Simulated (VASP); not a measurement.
# HfO2 (Fm-3m) in VASP: dielectric tensor with r2SCAN

Aim: the dielectric tensor of HfO2 with r2SCAN.

Program: VASP 6.6.1. These are calculated values, not measurements. Logs are shortened: lines on timing, memory, paths and dates and some standing lists are left out, and cuts for length are marked.

## Step 1: The cell of the first run

Symmetry: Fm-3m, No. 225, cubic system. Conventional cell: a = 5.058 Å, b = 5.058 Å, c = 5.058 Å, α = 90.00°, β = 90.00°, γ = 90.00°. Within 2.9 Å of Hf (site symmetry m-3m) lie 8 O at 2.19 Å. O (site symmetry -43m) has 4 Hf at 2.19 Å and 6 O at 2.53 Å within 2.9 Å.

## Step 2: Dielectric tensor, r2SCAN

INCAR

```
PREC = Accurate ; ENCUT = 520
EDIFF = 1E-8 ; ISMEAR = 0
SIGMA = 0.01 ; LREAL = F
LASPH = T ; NELM = 80
ALGO = Normal ; ISIF = 2
LWAVE = F ; LCHARG = F
METAGGA = R2SCAN ; LMIXTAU = T
LCALCEPS = T
```

KPOINTS

```
Automatic mesh
0
Gamma
  8 8 8
```

POSCAR

```
HfO2
1.0
    0.0000000000      2.5291823193      2.5291823193
    2.5291823193      0.0000000000      2.5291823193
    2.5291823193      2.5291823193      0.0000000000
Hf O
1 2
Direct
    0.0000000000      0.0000000000      0.0000000000
    0.2500000000      0.2500000000      0.2500000000
    0.7500000000      0.7500000000      0.7500000000
```

Potentials or basis: VASP PAW PBE potentials, release 64 (Hf_pv, O).

The run is started by

```console
$ cat potpaw_PBE.64/Hf_pv/POTCAR potpaw_PBE.64/O/POTCAR > POTCAR
$ mpirun -np 1 vasp_std > vasp.out
```

OUTCAR:

```text
PREC = Accurate
   ENCUT = 520
   EDIFF = 1E-8
   ISMEAR = 0
   LREAL = F
   LASPH = T
   NELM = 80
   ISIF = 2
   METAGGA = R2SCAN

 ion  position               nearest neighbor table
   1  0.000  0.000  0.000-   3 2.19   3 2.19   3 2.19   2 2.19   2 2.19   2 2.19   3 2.19   2 2.19

   2  0.250  0.250  0.250-   1 2.19   1 2.19   1 2.19   1 2.19
   3  0.750  0.750  0.750-   1 2.19   1 2.19   1 2.19   1 2.19

  LATTYP: Found a face centered cubic cell.
 ALAT       =     5.0583646386

  Lattice vectors:

 A1 = (   0.0000000000,   2.5291823193,   2.5291823193)
 A2 = (   2.5291823193,   0.0000000000,   2.5291823193)
 A3 = (   2.5291823193,   2.5291823193,   0.0000000000)

Analysis of symmetry for initial positions (statically):
=====================================================================
 Subroutine PRICEL returns:
 Original cell was already a primitive cell.

 Routine SETGRP: Setting up the symmetry group for a
 face centered cubic supercell.

 Subroutine GETGRP returns: Found 48 space group operations
 (whereof 48 operations were pure point group operations)
 out of a pool of 48 trial point group operations.

The static configuration has the point symmetry O_h .

Analysis of symmetry for dynamics (positions and initial velocities):
=====================================================================
 Subroutine PRICEL returns:
 Original cell was already a primitive cell.

 Routine SETGRP: Setting up the symmetry group for a
 face centered cubic supercell.

 Subroutine GETGRP returns: Found 48 space group operations
 (whereof 48 operations were pure point group operations)
 out of a pool of 48 trial point group operations.

The dynamic configuration has the point symmetry O_h .

 Subroutine INISYM returns: Found 48 space group operations
 (whereof 48 operations are pure point group operations),
 and found     1 'primitive' translations

----------------------------------------------------------------------------------------

                                     Primitive cell

  volume of cell :      32.3572

  direct lattice vectors                    reciprocal lattice vectors
     0.000000000  2.529182319  2.529182319    -0.197692351  0.197692351  0.197692351
     2.529182319  0.000000000  2.529182319     0.197692351 -0.197692351  0.197692351
     2.529182319  2.529182319  0.000000000     0.197692351  0.197692351 -0.197692351

  length of vectors
     3.576803938  3.576803938  3.576803938     0.342413197  0.342413197  0.342413197

  position of ions in fractional coordinates (direct lattice)
     0.000000000  0.000000000  0.000000000
     0.250000000  0.250000000  0.250000000
     0.750000000  0.750000000  0.750000000

  ion indices of the primitive-cell ions
   primitive index   ion index
                 1           1
                 2           2
                 3           3

----------------------------------------------------------------------------------------

 KPOINTS: Automatic mesh

Automatic generation of k-mesh.
 Grid dimensions read from file:
 generate k-points for:    8    8    8

 Generating k-lattice:

  Cartesian coordinates                     Fractional coordinates (reciprocal lattice)
    -0.024711544  0.024711544  0.024711544     0.125000000  0.000000000  0.000000000
     0.024711544 -0.024711544  0.024711544     0.000000000  0.125000000  0.000000000
     0.024711544  0.024711544 -0.024711544     0.000000000  0.000000000  0.125000000

  Length of vectors
     0.042801650  0.042801650  0.042801650

  Shift w.r.t. Gamma in fractional coordinates (k-lattice)
     0.000000000  0.000000000  0.000000000

 Subroutine IBZKPT returns following result:
[... 44 lines left out ...]
   LNONCOLLINEAR =      F non collinear calculations
   LSORBIT =      F    spin-orbit coupling
   LASPH  =      T    aspherical Exc in radial PAW
   ENCUT  =  520.0 eV  38.22 Ry    6.18 a.u.   6.65  6.65  6.65*2*pi/ulx,y,z
   NELM   =     80;   NELMIN=  2; NELMDL= -5     # of ELM steps
   EDIFF  = 0.1E-07   stopping-criterion for ELM
   LREAL  =      F    real-space projection
   EDIFFG = 0.1E-06   stopping-criterion for IOM
   NSW    =      0    number of steps for IOM
   IBRION =     -1    ionic relax: 0-MD 1-quasi-New 2-CG
   NFREE  =      0    steps in history (QN), initial steepest desc. (CG)
   ISIF   =      2    stress and relaxation
   ISYM   =      2    0-nonsym 1-usesym 2-fastsym
   POTIM  = 0.5000    time-step for ionic-motion
   TEBEG  =    0.0;   TEEND  =   0.0 temperature during run
   PSTRESS=    0.0 pullay stress
   NELECT =      22.0000    total number of electrons
   NUPDOWN=      -1.0000    fix difference up-down
   EMIN   =  10.00;   EMAX   =-10.00  energy-range for DOS
   EFERMI =   0.00;   METHOD = LEGACY
   ISMEAR =     0;   SIGMA  =   0.01  broadening in eV -4-tet -1-fermi 0-gaus
   EFERMI_NEDOS =   21; number of points for ismear=-14 and -15
   IALGO  =     38    algorithm
   IMIX   =      4    mixing-type and parameters
     AMIX     =   0.40;   BMIX     =  1.00
     AMIX_MAG =   1.60;   BMIX_MAG =  1.00
  volume/ion in A,a.u.               =      10.79        72.79
  Fermi-wavevector in a.u.,A,eV,Ry     =   1.439546  2.720348 28.195259  2.072293
  Thomas-Fermi vector in A             =   2.558390
   LORBIT       =      0    0 simple, 1 ext, 2 COOP (PROOUT), +10 PAW based schemes
   METAGGA = R2SCAN    functional components
   LHFCALC =     F    Hartree Fock is set to
   AEXX    =    0.0000 exact exchange contribution
   IVDW    =     0    specifies the selected vdW correction
   LEPSILON=     F    determine dielectric tensor
   LRPA    =     F    only Hartree local field effects (RPA)
   LRPA       =     F
 non-spin polarized calculation
 Gauss-broadening in eV      SIGMA  =   0.01
  energy-cutoff  :      520.00
  volume of cell :       32.36
 maximum number of plane-waves:       893
   NGX = 13   NGY = 13   NGZ = 13

 Total electronic dipole moment: p[elc]=(    -0.00000    -0.00000    -0.00000 ) |e| Angst

 number of electron      21.9999992 magnetization

 Free energy of the ion-electron system (eV)
  ---------------------------------------------------
  ext. energy  EPLUGINS =         0.00000000
  ---------------------------------------------------
  free energy    TOTEN  =       -68.54748988 eV

  energy without entropy =      -68.54748988  energy(sigma->0) =      -68.54748988

 E-fermi :   4.0704     XC(G=0): -12.6182

 val. band max:        3.9692455734   @ k =   0.5000   0.5000   0.0000
 cond. band min:   10000.0000000000   @ k =   0.0000   0.0000   0.0000
 fundamental gap:   9996.0307544266
 Fermi energy:         4.0703666524

 k-point     1 :       0.0000    0.0000    0.0000
  band No.  band energies     occupation
      1     -26.6562      2.00000
      2     -26.6562      2.00000
      3     -26.6562      2.00000
      4     -15.8031      2.00000
      5     -12.7665      2.00000
      6      -1.5147      2.00000
      7      -1.5147      2.00000
      8      -1.5147      2.00000
      9       3.3291      2.00000
     10       3.3291      2.00000
     11       3.3292      2.00000
     12   10000.0000      0.00000
     13   10000.0000      0.00000
     14   10000.0000      0.00000
[... 401 lines left out ...]
      2     -26.8394      2.00000
      3     -26.7349      2.00000
      4     -14.2116      2.00000
      5     -13.6533      2.00000
      6      -0.9767      2.00000
      7      -0.5910      2.00000
      8       0.3737      2.00000
      9       1.6699      2.00000
     10       2.5760      2.00000
     11       2.6821      2.00000
     12   10000.0000      0.00000
     13   10000.0000      0.00000
     14   10000.0000      0.00000
     15   10000.0000      0.00000

 [... further k-points ...]

------------------------ aborting loop because EDIFF is reached ----------------------------------------

            Ionic dipole moment: p[ion]=(     0.00000     0.00000     0.00000 ) |e| Angst

 Total electronic dipole moment: p[elc]=(     0.00000     0.00000     0.00693 ) |e| Angst

 MACROSCOPIC STATIC DIELECTRIC TENSOR (including local field effects)
 ------------------------------------------------------
           4.873044    -0.000000     0.000000
           0.000000     4.873044    -0.000000
           0.000000    -0.000000     4.873044
 ------------------------------------------------------

 PIEZOELECTRIC TENSOR (including local field effects) (e Angst)
          XX          YY          ZZ          XY          YZ          ZX
  --------------------------------------------------------------------------------
  x     0.00000     0.00000     0.00000     0.00000     0.00000     0.00000
  y     0.00000     0.00000     0.00000     0.00000     0.00000     0.00000
  z     0.00000     0.00000     0.00000     0.00000     0.00000     0.00000

 PIEZOELECTRIC TENSOR (including local field effects) (C/m^2)
          XX          YY          ZZ          XY          YZ          ZX
  --------------------------------------------------------------------------------
  x     0.00000     0.00000     0.00000     0.00000     0.00000     0.00000
  y     0.00000     0.00000     0.00000     0.00000     0.00000     0.00000
  z     0.00000     0.00000     0.00000     0.00000     0.00000     0.00000

 BORN EFFECTIVE CHARGES (including local field effects) (in |e|, cummulative output)
 ---------------------------------------------------------------------------------
 ion    1
    1     5.47319     0.00000    -0.00000
    2     0.00000     5.47319     0.00000
    3    -0.00000     0.00000     5.47319
 ion    2
    1    -2.73660     0.00000    -0.00000
    2    -0.00000    -2.73660    -0.00000
    3     0.00000    -0.00000    -2.73660
 ion    3
    1    -2.73660    -0.00000    -0.00000
    2     0.00000    -2.73660    -0.00000
    3     0.00000     0.00000    -2.73660

  FORCE on cell =-STRESS in cart. coord.  units (eV):
  Direction    XX          YY          ZZ          XY          YZ          ZX
  --------------------------------------------------------------------------------------
  -------------------------------------------------------------------------------------
  Total       -0.8019262     -0.8019262     -0.8019262      0.0000000      0.0000000     -0.0000000
  in kB      -39.7076882    -39.7076882    -39.7076882      0.0000000      0.0000000     -0.0000000
  external PRESSURE =     -39.7076882 kB  Pullay stress =       0.0000000 kB

 VOLUME and BASIS-vectors are now :
 -----------------------------------------------------------------------------
  energy-cutoff  :      520.00
  volume of cell :       32.36
      direct lattice vectors                 reciprocal lattice vectors
     0.000000000  2.529182319  2.529182319    -0.197692351  0.197692351  0.197692351
     2.529182319  0.000000000  2.529182319     0.197692351 -0.197692351  0.197692351
     2.529182319  2.529182319  0.000000000     0.197692351  0.197692351 -0.197692351

 POSITION                                       TOTAL-FORCE (eV/Angst)
 -----------------------------------------------------------------------------------
      0.00000      0.00000      0.00000         0.000000      0.000000      0.000000
      1.26459      1.26459      1.26459         0.000000      0.000000      0.000000
      3.79377      3.79377      3.79377        -0.000000     -0.000000     -0.000000
 -----------------------------------------------------------------------------------
    total drift:                                0.000000      0.000000      0.000000

  FREE ENERGIE OF THE ION-ELECTRON SYSTEM (eV)
  ---------------------------------------------------
  free  energy   TOTEN  =       -68.5474898802 eV

  energy  without entropy=      -68.5474898802  energy(sigma->0) =      -68.54748988
```

Run time: 30 min. Hardware: 1 thread of Intel Xeon 6975P-C (Granite Rapids), shared host; peak memory 0.43 GiB.

Results:

```
Band gap on the k mesh                  : 4.31 eV
Electronic dielectric tensor (diagonal) : 4.87
Born charges (mean of the diagonal)     : Hf +5.47; O -2.74 e
```

Electronic dielectric tensor:
```
4.87 0.00 0.00
0.00 4.87 0.00
0.00 0.00 4.87
```

Born effective charge tensors (e):
atom 1, Hf
```
5.47 0.00 0.00
0.00 5.47 0.00
0.00 0.00 5.47
```
atom 2, O
```
-2.74  0.00  0.00
 0.00 -2.74  0.00
 0.00  0.00 -2.74
```
atom 3, O
```
-2.74  0.00  0.00
 0.00 -2.74  0.00
 0.00  0.00 -2.74
```

Dipole moments of the cell (e·Å, modulo the quantum): ionic 0.000, 0.000, 0.000; electronic 0.000, 0.000, 0.007

Caveat: the PAW data sets were made with another functional, which shifts forces and pressure a little; spin-orbit coupling is left out, which moves the levels of the heavy elements. A k mesh can miss the band edges.

The gap in the log of VASP goes by the Fermi energy; the results here count the filled bands.